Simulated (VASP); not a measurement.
# Ta3HN3 in VASP: a series of runs

Ta3HN3 is run at these levels: PBE; tasks: single point.

Everything below comes from runs of VASP 6.6.1. Logs are shortened: lines on timing, memory, paths and dates and some standing lists are left out, and cuts for length are marked.

## Step 1: The cell of the first run

The cell holds a slab with vacuum, 7 atoms: a = 3.123 Å, b = 3.123 Å, c = 21.591 Å, α = 90.00°, β = 90.00°, γ = 90.00°.

## Step 2: Single point, PBE, collinear spin

Input file INCAR:

```
PREC     = Accurate       # precision mode
ENCUT    = 520            # plane-wave cutoff, eV
EDIFF    = 1E-6           # SCF threshold, eV
ISMEAR   = 0              # smearing method
SIGMA    = 0.1            # smearing width, eV
LREAL    = F              # projectors in reciprocal space
LASPH    = T              # aspherical terms in the spheres
NELM     = 150            # most SCF steps
ALGO     = Normal         # electronic algorithm
ISIF     = 2              # what is computed and relaxed
LWAVE    = F              # write WAVECAR
LCHARG   = F              # write CHGCAR
ISPIN    = 2              # spin polarisation
MAGMOM   = 0 0 0 0 0 0 1  # initial moments
LORBIT   = 11             # projections on sites
LMAXMIX  = 4              # l up to which the mixer works
LDIPOL   = T            
IDIPOL   = 3            
DIPOL    = 0.5 0.5 0.311
GGA      = PE             # functional
NBANDS   = 38             # bands
```

Input file KPOINTS:

```
regular mesh
0
Gamma
  9 9 1
```

Input file POSCAR:

```
Ta3HN3
1.0
    3.1228193035      0.0000000000      0.0000000000
    0.0000000000      3.1228193035      0.0000000000
    0.0000000000      0.0000000000     21.5908392430
Ta N H
3 3 1
Direct
    0.0000000000      0.0000000000      0.1852637572
    0.5000000000      0.5000000000      0.2890369107
    0.0000000000      0.0000000000      0.3832407719
    0.5000000000      0.5000000000      0.1852637572
    0.0000000000      0.0000000000      0.2843927699
    0.5000000000      0.5000000000      0.3978927890
    0.8750000000      0.8750000000      0.4502298004
```

Potentials or basis: VASP PAW PBE potentials, release 64 (Ta_pv, N, H).

Run with:

```sh
> cat potpaw_PBE.64/Ta_pv/POTCAR potpaw_PBE.64/N/POTCAR potpaw_PBE.64/H/POTCAR > POTCAR
> mpirun -np 1 vasp_std > vasp.out
```

OUTCAR:

```text
PREC = Accurate
   ENCUT = 520
   EDIFF = 1E-6
   ISMEAR = 0
   LREAL = F
   LASPH = T
   NELM = 150
   ISIF = 2
   ISPIN = 2
   LORBIT = 11
   GGA = PE

 ion  position               nearest neighbor table
   1  0.000  0.000  0.185-   5 2.14   4 2.21   4 2.21   4 2.21   4 2.21   2 3.15   2 3.15   2 3.15
                             2 3.15
   2  0.500  0.500  0.289-   5 2.21   5 2.21   5 2.21   5 2.21   4 2.24   6 2.35   3 3.00   3 3.00
                             3 3.00   3 3.00   1 3.15   1 3.15   1 3.15   1 3.15
   3  0.000  0.000  0.383-   7 1.55   5 2.13   6 2.23   6 2.23   6 2.23   6 2.23   2 3.00   2 3.00
                             2 3.00   2 3.00
   4  0.500  0.500  0.185-   1 2.21   1 2.21   1 2.21   1 2.21   2 2.24
   5  0.000  0.000  0.284-   3 2.13   1 2.14   2 2.21   2 2.21   2 2.21   2 2.21
   6  0.500  0.500  0.398-   3 2.23   3 2.23   3 2.23   3 2.23   2 2.35
   7  0.875  0.875  0.450-   3 1.55

  LATTYP: Found a simple tetragonal cell.
 ALAT       =     3.1228193035
 C/A-ratio  =     6.9138932306

  Lattice vectors:

 A1 = (   3.1228193035,   0.0000000000,   0.0000000000)
 A2 = (   0.0000000000,   3.1228193035,   0.0000000000)
 A3 = (   0.0000000000,   0.0000000000,  21.5908392430)

Analysis of symmetry for initial positions (statically):
=====================================================================
 Subroutine PRICEL returns:
 Original cell was already a primitive cell.

 Routine SETGRP: Setting up the symmetry group for a
 simple tetragonal supercell.

 Subroutine GETGRP returns: Found  2 space group operations
 (whereof  2 operations were pure point group operations)
 out of a pool of 16 trial point group operations.

The static configuration has the point symmetry C_1h.

Analysis of symmetry for dynamics (positions and initial velocities):
=====================================================================
 Subroutine PRICEL returns:
 Original cell was already a primitive cell.

 Routine SETGRP: Setting up the symmetry group for a
 simple tetragonal supercell.

 Subroutine GETGRP returns: Found  2 space group operations
 (whereof  2 operations were pure point group operations)
 out of a pool of 16 trial point group operations.

The dynamic configuration has the point symmetry C_1h.

Analysis of structural, dynamic, and magnetic symmetry:
=====================================================================
 Subroutine PRICEL returns:
 Original cell was already a primitive cell.

 Routine SETGRP: Setting up the symmetry group for a
 simple tetragonal supercell.

 Subroutine GETGRP returns: Found  2 space group operations
 (whereof  2 operations were pure point group operations)
 out of a pool of 16 trial point group operations.

The overall configuration has the point symmetry C_1h.

 Subroutine INISYM returns: Found  2 space group operations
 (whereof  2 operations are pure point group operations),
 and found     1 'primitive' translations

----------------------------------------------------------------------------------------

                                     Primitive cell

  volume of cell :     210.5539

  direct lattice vectors                    reciprocal lattice vectors
     3.122819304  0.000000000  0.000000000     0.320223459  0.000000000  0.000000000
     0.000000000  3.122819304  0.000000000     0.000000000  0.320223459  0.000000000
     0.000000000  0.000000000 21.590839243     0.000000000  0.000000000  0.046315939

  length of vectors
     3.122819304  3.122819304 21.590839243     0.320223459  0.320223459  0.046315939

  position of ions in fractional coordinates (direct lattice)
     0.000000000  0.000000000  0.185263757
     0.500000000  0.500000000  0.289036911
     0.000000000  0.000000000  0.383240772
     0.500000000  0.500000000  0.185263757
     0.000000000  0.000000000  0.284392770
     0.500000000  0.500000000  0.397892789
     0.875000000  0.875000000  0.450229800

  ion indices of the primitive-cell ions
   primitive index   ion index
                 1           1
                 2           2
                 3           3
                 4           4
                 5           5
[... 62 lines left out ...]
   NGXF,Y,Z  is equivalent  to a cutoff of  25.55, 25.55, 24.95 a.u.
 SYSTEM =  unknown system
   PREC   = accura    normal or accurate (medium, high low for compatibility)
   ISTART =      0    job   : 0-new  1-cont  2-samecut
   ICHARG =      2    charge: 1-file 2-atom 10-const
   ISPIN  =      2    spin polarized calculation?
   LNONCOLLINEAR =      F non collinear calculations
   LSORBIT =      F    spin-orbit coupling
   LASPH  =      T    aspherical Exc in radial PAW
   ENCUT  =  520.0 eV  38.22 Ry    6.18 a.u.   5.81  5.81 40.14*2*pi/ulx,y,z
   NELM   =    150;   NELMIN=  2; NELMDL= -5     # of ELM steps
   EDIFF  = 0.1E-05   stopping-criterion for ELM
   LREAL  =      F    real-space projection
   EDIFFG = 0.1E-04   stopping-criterion for IOM
   NSW    =      0    number of steps for IOM
   IBRION =     -1    ionic relax: 0-MD 1-quasi-New 2-CG
   NFREE  =      0    steps in history (QN), initial steepest desc. (CG)
   ISIF   =      2    stress and relaxation
   ISYM   =      2    0-nonsym 1-usesym 2-fastsym
   POTIM  = 0.5000    time-step for ionic-motion
   TEBEG  =    0.0;   TEEND  =   0.0 temperature during run
   PSTRESS=    0.0 pullay stress
   NELECT =      49.0000    total number of electrons
   NUPDOWN=      -1.0000    fix difference up-down
   EMIN   =  10.00;   EMAX   =-10.00  energy-range for DOS
   EFERMI =   0.00;   METHOD = LEGACY
   ISMEAR =     0;   SIGMA  =   0.10  broadening in eV -4-tet -1-fermi 0-gaus
   EFERMI_NEDOS =   21; number of points for ismear=-14 and -15
   IALGO  =     38    algorithm
   IMIX   =      4    mixing-type and parameters
     AMIX     =   0.40;   BMIX     =  1.00
     AMIX_MAG =   1.60;   BMIX_MAG =  1.00
  volume/ion in A,a.u.               =      30.08       202.98
  Fermi-wavevector in a.u.,A,eV,Ry     =   1.006976  1.902909 13.796316  1.014001
  Thomas-Fermi vector in A             =   2.139752
   LORBIT       =     11    0 simple, 1 ext, 2 COOP (PROOUT), +10 PAW based schemes
   GGA     = PE    functional components
   LHFCALC =     F    Hartree Fock is set to
   AEXX    =    0.0000 exact exchange contribution
   IVDW    =     0    specifies the selected vdW correction
   LEPSILON=     F    determine dielectric tensor
   LRPA    =     F    only Hartree local field effects (RPA)
 spin polarized calculation
 Gauss-broadening in eV      SIGMA  =   0.10
  energy-cutoff  :      520.00
  volume of cell :      210.55
 maximum number of plane-waves:      5708
   NGX = 11   NGY = 11   NGZ = 81

 dipolmoment           0.000000      0.000000     -0.016620 electrons x Angstroem

 number of electron      49.0000001 magnetization       0.0025257

 number of electron      49.0000001 magnetization      -0.0031102

 dipolmoment           0.000000      0.000000      0.136780 electrons x Angstroem

 Free energy of the ion-electron system (eV)
  ---------------------------------------------------
  ext. energy  EPLUGINS =         0.00000000
  ---------------------------------------------------
  free energy    TOTEN  =       -66.31209360 eV

  energy without entropy =      -66.28988311  energy(sigma->0) =      -66.30098835

 E-fermi :  -0.3302     XC(G=0):  -5.1254

 val. band max:       -0.3367407126   @ k =   0.3333   0.1111   0.0000
 cond. band min:      -0.3126886693   @ k =   0.4444   0.4444   0.0000
 fundamental gap:      0.0240520433
 Fermi energy:        -0.3302196194

 spin component 1

 k-point     1 :       0.0000    0.0000    0.0000
  band No.  band energies     occupation
      1     -36.6234      1.00000
      2     -36.2812      1.00000
      3     -36.2578      1.00000
      4     -36.0538      1.00000
      5     -35.9621      1.00000
      6     -35.9474      1.00000
[... 925 lines left out ...]
     35       4.2363      0.00000
     36       4.6832      0.00000

 [... further k-points ...]

 spin component 2

 k-point     1 :       0.0000    0.0000    0.0000
  band No.  band energies     occupation
      1     -36.6244      1.00000
      2     -36.2817      1.00000
      3     -36.2583      1.00000
      4     -36.0541      1.00000
      5     -35.9624      1.00000
      6     -35.9476      1.00000
[... 925 lines left out ...]
     35       4.2359      0.00000
     36       4.6830      0.00000

 [... further k-points ...]

 [bands above 36 left out]

------------------------ aborting loop because EDIFF is reached ----------------------------------------

 vacuum level on the upper side and lower side of the slab       (xc-potential included)         1.238        -1.238

  FORCE on cell =-STRESS in cart. coord.  units (eV):
  Direction    XX          YY          ZZ          XY          YZ          ZX
  --------------------------------------------------------------------------------------
  -------------------------------------------------------------------------------------
  Total       -6.2997350     -6.2997350      9.4638829      0.8549045     -0.8784423     -0.8784471
  in kB      -47.9368650    -47.9368650     72.0139624      6.5052640     -6.6843717     -6.6844080
  external PRESSURE =      -7.9532558 kB  Pullay stress =       0.0000000 kB

 VOLUME and BASIS-vectors are now :
 -----------------------------------------------------------------------------
  energy-cutoff  :      520.00
  volume of cell :      210.55
      direct lattice vectors                 reciprocal lattice vectors
     3.122819304  0.000000000  0.000000000     0.320223459  0.000000000  0.000000000
     0.000000000  3.122819304  0.000000000     0.000000000  0.320223459  0.000000000
     0.000000000  0.000000000 21.590839243     0.000000000  0.000000000  0.046315939

 POSITION                                       TOTAL-FORCE (eV/Angst)
 -----------------------------------------------------------------------------------
      0.00000      0.00000      4.00000         0.087195      0.087195      1.998422
      1.56141      1.56141      6.24055         0.038153      0.038153     -0.362140
      0.00000      0.00000      8.27449         0.775657      0.775657     -0.466141
      1.56141      1.56141      4.00000        -0.082465     -0.082465     -1.608632
      0.00000      0.00000      6.14028         0.037421      0.037421     -2.117437
      1.56141      1.56141      8.59084        -0.475364     -0.475364     -1.981292
      2.73247      2.73247      9.72084        -0.380597     -0.380597      4.537220
 -----------------------------------------------------------------------------------
    total drift:                               -0.000007     -0.000007      0.000040

  FREE ENERGIE OF THE ION-ELECTRON SYSTEM (eV)
  ---------------------------------------------------
  free  energy   TOTEN  =       -66.3120935999 eV

  energy  without entropy=      -66.2898831061  energy(sigma->0) =      -66.30098835

 vacuum level on the upper side and lower side of the slab         5.481         2.944

 total charge

# of ion       s       p       d       tot
------------------------------------------
    1        0.287   6.178   2.319   8.784
    2        0.268   6.212   2.484   8.963
    3        0.328   6.258   2.415   9.001
    4        1.237   2.459   0.000   3.696
    5        1.239   2.519   0.000   3.758
    6        1.256   2.385   0.000   3.641
    7        0.624   0.022   0.000   0.646
--------------------------------------------------
tot          5.240  26.032   7.218  38.490

 magnetization (x)

# of ion       s       p       d       tot
------------------------------------------
    1       -0.000  -0.000  -0.001  -0.001
    2       -0.000  -0.000  -0.000  -0.000
    3       -0.000  -0.000  -0.000  -0.000
    4        0.000   0.000   0.000   0.000
    5       -0.000  -0.000   0.000  -0.000
    6        0.000   0.000   0.000   0.000
    7        0.000  -0.000   0.000   0.000
--------------------------------------------------
tot         -0.000   0.000  -0.001  -0.001
```

Wall time 14 min (1 thread of Intel Xeon 8481C, shared host); peak memory 0.56 GiB.

What came out:

```yaml
Free_energy: -66.3121 eV
Largest_force: 4.569 eV/Å
Net_moment: 0.00 μB per cell
Valence_electrons_inside_the_program's_atomic_spheres: Ta 8.78, 8.96, 9.00; N 3.70, 3.76, 3.64; H 0.65
```

Forces on the atoms (eV/Å):
```
Ta   0.087  0.087  1.998
Ta   0.038  0.038 -0.362
Ta   0.776  0.776 -0.466
N   -0.082 -0.082 -1.609
N    0.037  0.037 -2.117
N   -0.475 -0.475 -1.981
H   -0.381 -0.381  4.537
```

Caveat: spin-orbit coupling is left out, which moves the levels of the heavy elements.

## Step 3: Single point, PBE, collinear spin

Input file INCAR:

```
  ALGO = Normal
  DIPOL = 0.5 0.5 0.316
  EDIFF = 1E-6
  ENCUT = 520
  GGA = PE
  IDIPOL = 3
  ISIF = 2
  ISMEAR = 0
  ISPIN = 2
  LASPH = True
  LCHARG = False
  LDIPOL = True
  LMAXMIX = 4
  LORBIT = 11
  LREAL = False
  LWAVE = False
  MAGMOM = 0 0 0 0 0 0 1
  NBANDS = 38
  NELM = 150
  PREC = Accurate
  SIGMA = 0.1
```

Input file KPOINTS:

```
k-points
0
Gamma
  9 9 1
```

POSCAR: that of step 2 with these lines changed.

```diff
@@ -14,2 +14,2 @@
     0.5000000000      0.5000000000      0.3978927890
-    0.8750000000      0.8750000000      0.4502298004
+    0.6250000000      0.6250000000      0.4835772767
```

Potentials or basis: VASP PAW PBE potentials, release 64 (Ta_pv, N, H).

Run with:

```sh
> cat potpaw_PBE.64/Ta_pv/POTCAR potpaw_PBE.64/N/POTCAR potpaw_PBE.64/H/POTCAR > POTCAR
> mpirun -np 1 vasp_std > vasp.out
```

It took 17 min on 1 thread of AMD EPYC (Zen 4), shared host; peak memory 0.53 GiB.

The run converged. Its results:

```yaml
Free_energy: -65.2359 eV
Largest_force: 1.789 eV/Å
Net_moment: -0.04 μB per cell
Site_moments: Ta -0.06, -0.01, -0.03; N +0.01, -0.00 (each value once); H +0.04 μB
Valence_electrons_inside_the_program's_atomic_spheres: Ta 8.78, 8.96, 8.79; N 3.69, 3.76, 3.64; H 0.39
```

Forces in eV/Å, atoms in the order of the input:
```
Ta  -0.046 -0.046  1.531
Ta  -0.162 -0.162 -0.238
Ta  -0.134 -0.134  1.779
N    0.088  0.088 -1.289
N    0.079  0.079 -0.695
N   -0.310 -0.310 -0.384
H    0.486  0.486 -0.704
```

Levels at points of the mesh, in eV from the Fermi level:
Spin up:
```
           k point  band 20  band 21  band 22  band 23  band 24  band 25  band 26  band 27  band 28  band 29
(0.00, 0.00, 0.00)    -3.62    -3.48    -3.30    -3.27    -2.10    -1.55    -0.91    -0.90    -0.04     0.50
```
Spin down:
| k point | band 21 | band 22 | band 23 | band 24 | band 25 | band 26 | band 27 | band 28 |
| --- | --- | --- | --- | --- | --- | --- | --- | --- |
| (0.00, 0.00, 0.00) | -3.50 | -3.29 | -3.26 | -2.11 | -1.45 | -0.94 | -0.93 | -0.06 |

Caveat: spin-orbit coupling is left out, which moves the levels of the heavy elements.

(Continued in part 2 of 2.)
